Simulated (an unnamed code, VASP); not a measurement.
# One calculation of Te2Mo, two programs

```xyz
12
Lattice="6.2932 0.0000 -0.0790 0.0000 3.4388 0.0000 -0.7313 0.0000 13.3463" Properties=species:S:1:pos:R:3 pbc="T T T"
Te    1.9421    0.0000   11.9148
Te    3.6197    1.7194    1.3525
Te    5.0748    1.7194   11.2326
Te    0.4870    0.0000    2.0347
Te    2.3100    1.7194    8.6726
Te    3.2518    0.0000    4.5947
Te    5.5024    0.0000    8.0020
Te    0.0595    1.7194    5.2653
Mo    4.4228    0.0000   13.1769
Mo    1.1390    1.7194    0.0905
Mo    3.9201    1.7194    6.5325
Mo    1.6418    0.0000    6.7348
```

Alike in both runs: functional LDA; k mesh 6 × 10 × 4; occupations gaussian, width 0.1 eV; no spin polarisation.

The unnamed code relaxed the structure, and its values are those at the end. VASP's run is a single point on that final structure, the one shown.

```csv
,VASP,unnamed code
version,VASP 6.6.1,unnamed code
potentials or method,"VASP PAW LDA potentials, release 64 (Te, Mo_sv)","scalar-relativistic, plane waves, PAW"
plane-wave cutoff (eV),520,420
valence electrons in the cell,104,184
```

```csv
,VASP,unnamed code,unnamed code less VASP
gap on the k mesh at the Fermi level (eV),none,none,-
pressure (GPa),0.3,0.0,-0.27
rms of the force components (eV/Å),0.023,0.001,-0.0227
```

LDA's correlation is that of Perdew and Zunger in VASP and of Perdew and Wang (1992) in the unnamed code. A gap of «none» marks a metal or a gap that the smearing closes. VASP's potentials hold 104 valence electrons a cell and the unnamed code's 184, so a difference there can come from the potentials and not from the codes.

Spin-orbit coupling is off throughout.

How long it took:

- unnamed code: 133 s of wall time on 8 threads (processor not recorded), started by `dft run input.yaml --threads 8 --pin off --max-ram 22528MiB --backend cpu --events-out ev --progress --plain --runs-dir out`.

Each run was timed once on a shared host, so it is rough. The unnamed code's time covers its whole relaxation, of 8 steps. The unnamed code was a development build. These times show the scale of the cost.
